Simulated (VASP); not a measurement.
A run of VASP 6.6.1:

The input INCAR:

```
SYSTEM = K
PREC     = Accurate       ! precision mode
ENCUT    = 500            ! plane-wave cutoff, eV
EDIFF    = 1E-6           ! SCF threshold, eV
ISMEAR   = 0              ! smearing method
SIGMA    = 0.15           ! smearing width, eV
LREAL    = .FALSE.        ! projectors in reciprocal space
LASPH    = .TRUE.         ! aspherical terms in the spheres
NELM     = 120            ! most SCF steps
ALGO     = Normal         ! electronic algorithm
ISIF     = 2              ! what is computed and relaxed
LWAVE    = .FALSE.        ! write WAVECAR
LCHARG   = .TRUE.         ! write CHGCAR
GGA      = PE             ! functional
LELF     = .TRUE.         ! ELF
LVHAR    = .TRUE.       
NBANDS   = 36             ! bands
GGA_COMPAT= .FALSE.      
LUSENCCL = .FALSE.
```

Contents of KPOINTS:

```
Automatic mesh
0
G
  13 9 5
  0 0 0
```

File POSCAR:

```
K
1.0
    0.2276712823     -4.6471577322     -0.6543226467
    0.9958545339      1.0039531477     -6.5386572807
   13.9746328844     -0.6775343663      1.9120096058
K
6
Direct
    0.2499168730      0.2498903613      0.0832981570
    0.2499168730      0.2498903613      0.4166314904
    0.2499168730      0.2498903613      0.7499648237
    0.7500831270      0.7501096387      0.2500351763
    0.7500831270      0.7501096387      0.5833685096
    0.7500831270      0.7501096387      0.9167018430
```

Potentials or basis: VASP PAW PBE potentials, release 64 (K_sv).

Launch:

```sh
$ cat potpaw_PBE.64/K_sv/POTCAR > POTCAR
$ mpirun -np 1 vasp_std > vasp.out
```

Hardware: 1 × NVIDIA H100 80GB with 1 thread of Intel(R) Xeon(R) Platinum 8481C CPU @ 2.70GHz (Sapphire Rapids), on a shared host.

**Question.** Estimate the wall time of this run.

**Answer.** Run time: 8 min on 1 × NVIDIA H100 80GB with 1 thread of Intel(R) Xeon(R) Platinum 8481C CPU @ 2.70GHz (Sapphire Rapids), with other jobs on the host, peak memory 3.5 GiB. Counts: scf iterations 13, k points 293.
